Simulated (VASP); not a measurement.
Set up this calculation in VASP 6.6.1, as the native input.

| Property | Result |
| --- | --- |
| Task | single point |
| Functional | PBE |
| Potentials or basis | VASP PAW PBE potentials, release 64 (Ce, Hf_pv) |
| Cutoff | 400 eV |
| k mesh | 5 × 5 × 5 |
| Occupations | fermi-dirac, width 0.1 eV |
| Spin | no spin polarisation |
| Dipole correction | no |
| k mesh for the DOS | 8 × 8 × 8 |
| Occupations for the DOS | tetrahedron |
| Further INCAR settings | ALGO = Normal; EDIFF = 1e-06; NBANDS = 41 |

The system is CeHf2.

```
Ce Hf
1.0
     0.00000    4.23667    4.23667
     4.23667    0.00000    4.23667
     4.23667    4.23667    0.00000
Ce Hf
2 4
Cartesian
  0.0000 0.0000 0.0000
  2.1183 2.1183 2.1183
  5.2958 5.2958 5.2958
  5.2958 3.1775 3.1775
  3.1775 3.1775 5.2958
  3.1775 5.2958 3.1775
```

The input as run:

POSCAR

```
CeHf2
1.0
    0.0000000000      4.2366650000      4.2366650000
    4.2366650000      0.0000000000      4.2366650000
    4.2366650000      4.2366650000      0.0000000000
Ce Hf
2 4
Direct
    0.0000000000      0.0000000000      0.0000000000
    0.2500000000      0.2500000000      0.2500000000
    0.6250000000      0.6250000000      0.6250000000
    0.1250000000      0.6250000000      0.6250000000
    0.6250000000      0.6250000000      0.1250000000
    0.6250000000      0.1250000000      0.6250000000
```

INCAR.step1

```
ALGO = Normal
EDIFF = 1E-6
ENCUT = 400
GGA = PE
GGA_COMPAT = F
ISIF = 2
ISMEAR = -1
LASPH = T
LCHARG = T
LMAXMIX = 6
LORBIT = 11
LREAL = F
LWAVE = F
NBANDS = 41
NEDOS = 2001
NELM = 200
PREC = Accurate
SIGMA = 0.1
```

KPOINTS.step1

```
k-points
0
Gamma
  5 5 5
```

INCAR.step2

```
ALGO = Normal
EDIFF = 1E-6
ENCUT = 400
GGA = PE
GGA_COMPAT = F
ICHARG = 11
ISIF = 2
ISMEAR = -5
LASPH = T
LCHARG = F
LMAXMIX = 6
LORBIT = 11
LREAL = F
LWAVE = F
NBANDS = 41
NEDOS = 2001
NELM = 200
PREC = Accurate
SIGMA = 0.1
```

KPOINTS.step2

```
k-points
0
Gamma
  8 8 8
```

Potentials or basis: VASP PAW PBE potentials, release 64 (Ce, Hf_pv).

Command:

```console
$ cat potpaw_PBE.64/Ce/POTCAR potpaw_PBE.64/Hf_pv/POTCAR > POTCAR
$ cp INCAR.step1 INCAR
$ cp KPOINTS.step1 KPOINTS
$ mpirun -np 1 vasp_std > vasp.out
$ cp INCAR.step2 INCAR
$ cp KPOINTS.step2 KPOINTS
$ mpirun -np 1 vasp_std > vasp.out
```

Results of the run:

```yaml
Valence_electrons_inside_the_program's_atomic_spheres: Ce 9.56; Hf 8.42
```

Wall time 3.6 min on 1 thread of Intel(R) Xeon(R) Platinum 8488C (Sapphire Rapids) (shared host), peak memory 0.29 GiB.
